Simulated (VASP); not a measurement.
Input of a VASP 6.6.1 run:

Contents of POSCAR:

```
CuTe
1.0
    3.8967590000      0.0000000000      0.0000000000
    0.0000000000      5.2823090000      0.0000000000
    0.0000000000      0.0000000000      4.0299310000
Cu Te
2 2
Direct
    0.5000000000      0.0000000000      0.7231950000
    0.0000000000      0.5000000000      0.2768050000
    0.5000000000      0.5000000000      0.7711000000
    0.0000000000      0.0000000000      0.2289000000
```

INCAR.step1

```
SYSTEM = CuTe
  PREC = Accurate
  ENCUT = 520
  ISMEAR = -1
  SIGMA = 0.03
  LREAL = .False.
  LASPH = .True.
  NELM = 100
  NBANDS = 25
  GGA = PE
  ALGO = Normal
  EDIFF = 1E-4
  LWAVE = .True.
  LCHARG = .False.
```

Contents of INCAR.step2:

```
SYSTEM = CuTe
  PREC = Accurate
  ENCUT = 520
  EDIFF = 1E-8
  ISMEAR = -1
  SIGMA = 0.03
  LREAL = .False.
  LASPH = .True.
  NELM = 100
  ALGO = Normal
  ISIF = 2
  LWAVE = .False.
  LCHARG = .False.
  METAGGA = R2SCAN
  LMIXTAU = .True.
  LEFG = .True.
  NBANDS = 25
  ISTART = 1
```

File KPOINTS:

```
regular mesh
0
Gamma
  9 7 9
  0 0 0
```

Potentials or basis: VASP PAW PBE potentials, release 64 (Cu, Te).

Run with:

```bash
$ cat potpaw_PBE.64/Cu/POTCAR potpaw_PBE.64/Te/POTCAR > POTCAR
$ cp INCAR.step1 INCAR
$ mpirun -np 1 vasp_std > vasp.out
$ cp INCAR.step2 INCAR
$ mpirun -np 1 vasp_std > vasp.out
```

Question: Estimate the pressure.

Answer: -0.8 GPa.

Question: Estimate the band gap on the k mesh.

Answer: Zero (bands 17 and 18 overlap by 2.87 eV).

Question: Predict the largest force.

Answer: 0.023 eV/Å.

Stress tensor (GPa, compression positive):
```
-2.62  0.00  0.00
 0.00  3.82  0.00
 0.00  0.00 -3.59
```

Caveat: the stress differs along the axes, from -4 to 4 GPa; without QUAD_EFG the Cq values of the log hold for a quadrupole moment of 1 mb, not for the nuclei; the PAW data sets were made with another functional, which shifts forces and pressure a little; spin-orbit coupling is left out, which moves the levels of the heavy elements.

The VASP run behind this (4 atoms in its input) took 8.5 min on one MPI rank of AMD EPYC 9R45 (Zen 5). The host was shared with other jobs, which can slow a run.
